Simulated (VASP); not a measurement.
# YZnC4N4 (P4/mmm) in VASP: single point with PBE

Aim: the single point of YZnC4N4 with PBE.

Everything below comes from runs of VASP 6.6.1. Logs are shortened: lines on timing, memory, paths and dates and some standing lists are left out, and cuts for length are marked.

### Step 1. The cell of the first run

Symmetry: P4/mmm, No. 123, tetragonal system. The conventional cell has a = 8.055 Å, b = 8.055 Å, c = 3.885 Å, α = 90.00°, β = 90.00°, γ = 90.00°. Y (site symmetry 4/mmm) has 4 C at 2.50 Å within 3.3 Å. Zn (site symmetry 4/mmm) has 4 N at 2.03 Å within 2.7 Å. C (site symmetry m2m) has 1 N at 1.17 Å within 1.6 Å. N (site symmetry m2m) has 1 C at 1.17 Å within 1.6 Å.

### Step 2. Single point, PBE

Input file INCAR:

```
PREC = Accurate
ENCUT = 520
EDIFF = 1E-7
ISMEAR = 0
SIGMA = 0.1
LREAL = False
LASPH = True
NELM = 60
ALGO = Normal
ISIF = 2
LWAVE = False
LCHARG = False
GGA = PE
NBANDS = 40
```

Input file KPOINTS:

```
regular mesh
0
Gamma
  6 6 10
```

Input file POSCAR:

```
YZnC4N4
1.0
    8.0549741358      0.0000000000      0.0000000000
    0.0000000000      8.0549741358      0.0000000000
    0.0000000000      0.0000000000      3.8854928110
Y Zn C N
1 1 4 4
Direct
    0.0000000000      0.0000000000      0.0000000000
    0.5000000000      0.5000000000      0.0000000000
    0.2195292482      0.7804707518      0.0000000000
    0.7804707518      0.2195292482      0.0000000000
    0.2195292482      0.2195292482      0.0000000000
    0.7804707518      0.7804707518      0.0000000000
    0.3219844959      0.6780155041      0.0000000000
    0.6780155041      0.3219844959      0.0000000000
    0.3219844959      0.3219844959      0.0000000000
    0.6780155041      0.6780155041      0.0000000000
```

Potentials or basis: VASP PAW PBE potentials, release 64 (Y_sv, Zn, C, N).

Started as:

```console
> cat potpaw_PBE.64/Y_sv/POTCAR potpaw_PBE.64/Zn/POTCAR potpaw_PBE.64/C/POTCAR potpaw_PBE.64/N/POTCAR > POTCAR
> mpirun -np 1 vasp_std > vasp.out
```

OUTCAR:

```text
PREC = Accurate
   ENCUT = 520
   EDIFF = 1E-7
   ISMEAR = 0
   LREAL = False
   LASPH = True
   NELM = 60
   ISIF = 2
   GGA = PE

 ion  position               nearest neighbor table
   1  0.000  0.000  0.000-   3 2.50   4 2.50   5 2.50   6 2.50
   2  0.500  0.500  0.000-   7 2.03   8 2.03   9 2.03  10 2.03
   3  0.220  0.780  0.000-   7 1.17   1 2.50
   4  0.780  0.220  0.000-   8 1.17   1 2.50
   5  0.220  0.220  0.000-   9 1.17   1 2.50
   6  0.780  0.780  0.000-  10 1.17   1 2.50
   7  0.322  0.678  0.000-   3 1.17   2 2.03
   8  0.678  0.322  0.000-   4 1.17   2 2.03
   9  0.322  0.322  0.000-   5 1.17   2 2.03
  10  0.678  0.678  0.000-   6 1.17   2 2.03

  LATTYP: Found a simple tetragonal cell.
 ALAT       =     8.0549741358
 C/A-ratio  =     0.4823718544

  Lattice vectors:

 A1 = (   8.0549741358,   0.0000000000,   0.0000000000)
 A2 = (   0.0000000000,   8.0549741358,   0.0000000000)
 A3 = (   0.0000000000,   0.0000000000,   3.8854928110)

Analysis of symmetry for initial positions (statically):
=====================================================================
 Subroutine PRICEL returns:
 Original cell was already a primitive cell.

 Routine SETGRP: Setting up the symmetry group for a
 simple tetragonal supercell.

 Subroutine GETGRP returns: Found 16 space group operations
 (whereof 16 operations were pure point group operations)
 out of a pool of 16 trial point group operations.

The static configuration has the point symmetry D_4h.

Analysis of symmetry for dynamics (positions and initial velocities):
=====================================================================
 Subroutine PRICEL returns:
 Original cell was already a primitive cell.

 Routine SETGRP: Setting up the symmetry group for a
 simple tetragonal supercell.

 Subroutine GETGRP returns: Found 16 space group operations
 (whereof 16 operations were pure point group operations)
 out of a pool of 16 trial point group operations.

The dynamic configuration has the point symmetry D_4h.

 Subroutine INISYM returns: Found 16 space group operations
 (whereof 16 operations are pure point group operations),
 and found     1 'primitive' translations

----------------------------------------------------------------------------------------

                                     Primitive cell

  volume of cell :     252.1009

  direct lattice vectors                    reciprocal lattice vectors
     8.054974136  0.000000000  0.000000000     0.124146891  0.000000000  0.000000000
     0.000000000  8.054974136  0.000000000     0.000000000  0.124146891  0.000000000
     0.000000000  0.000000000  3.885492811     0.000000000  0.000000000  0.257367610

  length of vectors
     8.054974136  8.054974136  3.885492811     0.124146891  0.124146891  0.257367610

  position of ions in fractional coordinates (direct lattice)
     0.000000000  0.000000000  0.000000000
     0.500000000  0.500000000  0.000000000
     0.219529248  0.780470752  0.000000000
     0.780470752  0.219529248  0.000000000
     0.219529248  0.219529248  0.000000000
     0.780470752  0.780470752  0.000000000
     0.321984496  0.678015504  0.000000000
     0.678015504  0.321984496  0.000000000
     0.321984496  0.321984496  0.000000000
     0.678015504  0.678015504  0.000000000

  ion indices of the primitive-cell ions
   primitive index   ion index
                 1           1
                 2           2
                 3           3
                 4           4
                 5           5
                 6           6
                 7           7
                 8           8
                 9           9
                10          10

----------------------------------------------------------------------------------------

 KPOINTS: regular mesh

Automatic generation of k-mesh.
 Grid dimensions read from file:
 generate k-points for:    6    6   10

 Generating k-lattice:

  Cartesian coordinates                     Fractional coordinates (reciprocal lattice)
     0.020691149  0.000000000  0.000000000     0.166666667  0.000000000  0.000000000
     0.000000000  0.020691149  0.000000000     0.000000000  0.166666667  0.000000000
     0.000000000  0.000000000  0.025736761     0.000000000  0.000000000  0.100000000

  Length of vectors
     0.020691149  0.020691149  0.025736761

  Shift w.r.t. Gamma in fractional coordinates (k-lattice)
     0.000000000  0.000000000  0.000000000

 Subroutine IBZKPT returns following result:
 ===========================================

 Found     60 irreducible k-points:

 Following reciprocal coordinates:
            Coordinates               Weight
  0.000000  0.000000  0.000000      1.000000
  0.166667  0.000000  0.000000      4.000000
  0.333333  0.000000  0.000000      4.000000
  0.500000  0.000000  0.000000      2.000000
  0.166667  0.166667  0.000000      4.000000
  0.333333  0.166667  0.000000      8.000000
[... 16 lines left out ...]
  0.333333  0.000000  0.200000      8.000000
  0.500000  0.000000  0.200000      4.000000
 [... further k-points ...]
   k-points           NKPTS =     60   k-points in BZ     NKDIM =     60   number of bands    NBANDS=     40
   number of dos      NEDOS =    301   number of ions     NIONS =     10
   total plane-waves  NPLWV = 108000
   dimension x,y,z NGX =    60 NGY =   60 NGZ =   30
   dimension x,y,z NGXF=   120 NGYF=  120 NGZF=   60
   ions per type =               1   1   4   4
   NGX,Y,Z   is equivalent  to a cutoff of  12.38, 12.38, 12.84 a.u.
   NGXF,Y,Z  is equivalent  to a cutoff of  24.77, 24.77, 25.67 a.u.
 SYSTEM =  unknown system
   PREC   = accura    normal or accurate (medium, high low for compatibility)
   ISTART =      0    job   : 0-new  1-cont  2-samecut
   ICHARG =      2    charge: 1-file 2-atom 10-const
   ISPIN  =      1    spin polarized calculation?
   LNONCOLLINEAR =      F non collinear calculations
   LSORBIT =      F    spin-orbit coupling
   LASPH  =      T    aspherical Exc in radial PAW
   ENCUT  =  520.0 eV  38.22 Ry    6.18 a.u.  14.98 14.98  7.22*2*pi/ulx,y,z
   NELM   =     60;   NELMIN=  2; NELMDL= -5     # of ELM steps
   EDIFF  = 0.1E-06   stopping-criterion for ELM
   LREAL  =      F    real-space projection
   EDIFFG = 0.1E-05   stopping-criterion for IOM
   NSW    =      0    number of steps for IOM
   IBRION =     -1    ionic relax: 0-MD 1-quasi-New 2-CG
   NFREE  =      0    steps in history (QN), initial steepest desc. (CG)
   ISIF   =      2    stress and relaxation
   ISYM   =      2    0-nonsym 1-usesym 2-fastsym
   POTIM  = 0.5000    time-step for ionic-motion
   TEBEG  =    0.0;   TEEND  =   0.0 temperature during run
   PSTRESS=    0.0 pullay stress
   NELECT =      59.0000    total number of electrons
   NUPDOWN=      -1.0000    fix difference up-down
   EMIN   =  10.00;   EMAX   =-10.00  energy-range for DOS
   EFERMI =   0.00;   METHOD = LEGACY
   ISMEAR =     0;   SIGMA  =   0.10  broadening in eV -4-tet -1-fermi 0-gaus
   EFERMI_NEDOS =   21; number of points for ismear=-14 and -15
   IALGO  =     38    algorithm
   IMIX   =      4    mixing-type and parameters
     AMIX     =   0.40;   BMIX     =  1.00
     AMIX_MAG =   1.60;   BMIX_MAG =  1.00
  volume/ion in A,a.u.               =      25.21       170.13
  Fermi-wavevector in a.u.,A,eV,Ry     =   1.008867  1.906483 13.848189  1.017813
  Thomas-Fermi vector in A             =   2.141761
   LORBIT       =      0    0 simple, 1 ext, 2 COOP (PROOUT), +10 PAW based schemes
   GGA     = PE    functional components
   LHFCALC =     F    Hartree Fock is set to
   AEXX    =    0.0000 exact exchange contribution
   IVDW    =     0    specifies the selected vdW correction
   LEPSILON=     F    determine dielectric tensor
   LRPA    =     F    only Hartree local field effects (RPA)
 non-spin polarized calculation
 Gauss-broadening in eV      SIGMA  =   0.10
  energy-cutoff  :      520.00
  volume of cell :      252.10
 maximum number of plane-waves:      6836
 NGX is ok and might be reduce to    60

 number of electron      59.0000011 magnetization

 Free energy of the ion-electron system (eV)
  ---------------------------------------------------
  ext. energy  EPLUGINS =         0.00000000
  ---------------------------------------------------
  free energy    TOTEN  =       -74.99156082 eV

  energy without entropy =      -74.97516349  energy(sigma->0) =      -74.98336215

 E-fermi :  -0.2523     XC(G=0):  -6.5777

 val. band max:       -0.2659435333   @ k =   0.3333   0.1667   0.5000
 cond. band min:      -0.2395908045   @ k =   0.5000   0.0000   0.4000
 fundamental gap:      0.0263527287
 Fermi energy:        -0.2523431366

 k-point     1 :       0.0000    0.0000    0.0000
  band No.  band energies     occupation
      1     -43.7628      2.00000
      2     -23.7537      2.00000
      3     -23.7537      2.00000
      4     -23.6620      2.00000
      5     -19.2016      2.00000
      6     -19.0682      2.00000
[... 32 lines left out ...]
     39       3.8576      0.00000
     40       4.4589      0.00000

 k-point     2 :       0.1667    0.0000    0.0000
  band No.  band energies     occupation
      1     -43.7628      2.00000
      2     -23.7537      2.00000
      3     -23.7537      2.00000
      4     -23.6620      2.00000
      5     -19.1989      2.00000
      6     -19.0711      2.00000
[... 32 lines left out ...]
     39       3.9177      0.00000
     40       4.3086      0.00000

 k-point     3 :       0.3333    0.0000    0.0000
  band No.  band energies     occupation
      1     -43.7628      2.00000
      2     -23.7537      2.00000
      3     -23.7537      2.00000
      4     -23.6620      2.00000
      5     -19.1931      2.00000
      6     -19.0771      2.00000
[... 32 lines left out ...]
     39       3.9557      0.00000
     40       4.1060      0.00000

 k-point     4 :       0.5000    0.0000    0.0000
  band No.  band energies     occupation
      1     -43.7628      2.00000
      2     -23.7537      2.00000
      3     -23.7537      2.00000
      4     -23.6620      2.00000
      5     -19.1900      2.00000
      6     -19.0804      2.00000
[... 32 lines left out ...]
     39       3.6876      0.00000
     40       3.9631      0.00000
[... 772 lines left out ...]
     39       4.2198      0.00000
     40       4.3513      0.00000

 k-point    23 :       0.3333    0.0000    0.2000
  band No.  band energies     occupation
      1     -43.7604      2.00000
      2     -23.7495      2.00000
      3     -23.7495      2.00000
      4     -23.7062      2.00000
      5     -19.1793      2.00000
      6     -19.0646      2.00000
[... 32 lines left out ...]
     39       4.0014      0.00000
     40       4.0251      0.00000

 k-point    24 :       0.5000    0.0000    0.2000
  band No.  band energies     occupation
      1     -43.7604      2.00000
      2     -23.7495      2.00000
      3     -23.7495      2.00000
      4     -23.7062      2.00000
      5     -19.1762      2.00000
      6     -19.0678      2.00000
[... 32 lines left out ...]
     39       3.7484      0.00000
     40       3.9021      0.00000

 [... further k-points ...]

------------------------ aborting loop because EDIFF is reached ----------------------------------------

  FORCE on cell =-STRESS in cart. coord.  units (eV):
  Direction    XX          YY          ZZ          XY          YZ          ZX
  --------------------------------------------------------------------------------------
  -------------------------------------------------------------------------------------
  Total        0.9376773      0.9376773     -0.0576146      0.0000000      0.0000000     -0.0000000
  in kB        5.9592223      5.9592223     -0.3661582      0.0000000      0.0000000     -0.0000000
  external PRESSURE =       3.8507621 kB  Pullay stress =       0.0000000 kB

 VOLUME and BASIS-vectors are now :
 -----------------------------------------------------------------------------
  energy-cutoff  :      520.00
  volume of cell :      252.10
      direct lattice vectors                 reciprocal lattice vectors
     8.054974136  0.000000000  0.000000000     0.124146891  0.000000000  0.000000000
     0.000000000  8.054974136  0.000000000     0.000000000  0.124146891  0.000000000
     0.000000000  0.000000000  3.885492811     0.000000000  0.000000000  0.257367610

 POSITION                                       TOTAL-FORCE (eV/Angst)
 -----------------------------------------------------------------------------------
      0.00000      0.00000      0.00000         0.000000      0.000000     -0.000000
      4.02749      4.02749      0.00000         0.000000      0.000000     -0.000000
      1.76830      6.28667      0.00000        -0.290127      0.290127     -0.000000
      6.28667      1.76830      0.00000         0.290127     -0.290127      0.000000
      1.76830      1.76830      0.00000        -0.290127     -0.290127     -0.000000
      6.28667      6.28667      0.00000         0.290127      0.290127      0.000000
      2.59358      5.46140      0.00000         0.261605     -0.261605      0.000000
      5.46140      2.59358      0.00000        -0.261605      0.261605     -0.000000
      2.59358      2.59358      0.00000         0.261605      0.261605     -0.000000
      5.46140      5.46140      0.00000        -0.261605     -0.261605      0.000000
 -----------------------------------------------------------------------------------
    total drift:                                0.000000      0.000000      0.000000

  FREE ENERGIE OF THE ION-ELECTRON SYSTEM (eV)
  ---------------------------------------------------
  free  energy   TOTEN  =       -74.9915608198 eV

  energy  without entropy=      -74.9751634878  energy(sigma->0) =      -74.98336215
```

Wall time 15 min (1 thread of Intel Xeon 8481C, shared host); peak memory 0.75 GiB.

What came out:

```yaml
Free_energy: -74.9916 eV
Pressure: 0.4 GPa
Largest_force: 0.410 eV/Å
Band_gap_on_the_k_mesh: zero (an odd number of electrons rules out a gap without spin polarisation)
```

Forces in eV/Å, atoms in the order of the input:
```
Y    0.000  0.000  0.000
Zn   0.000  0.000  0.000
C   -0.290  0.290  0.000
C    0.290 -0.290  0.000
C   -0.290 -0.290  0.000
C    0.290  0.290  0.000
N    0.262 -0.262  0.000
N   -0.262  0.262  0.000
N    0.262  0.262  0.000
N   -0.262 -0.262  0.000
```

Caveat: an odd number of electrons without spin polarisation forces a metal; a magnetic or distorted state may lie lower.

The gap in the log of VASP goes by the Fermi energy; the results here count the filled bands.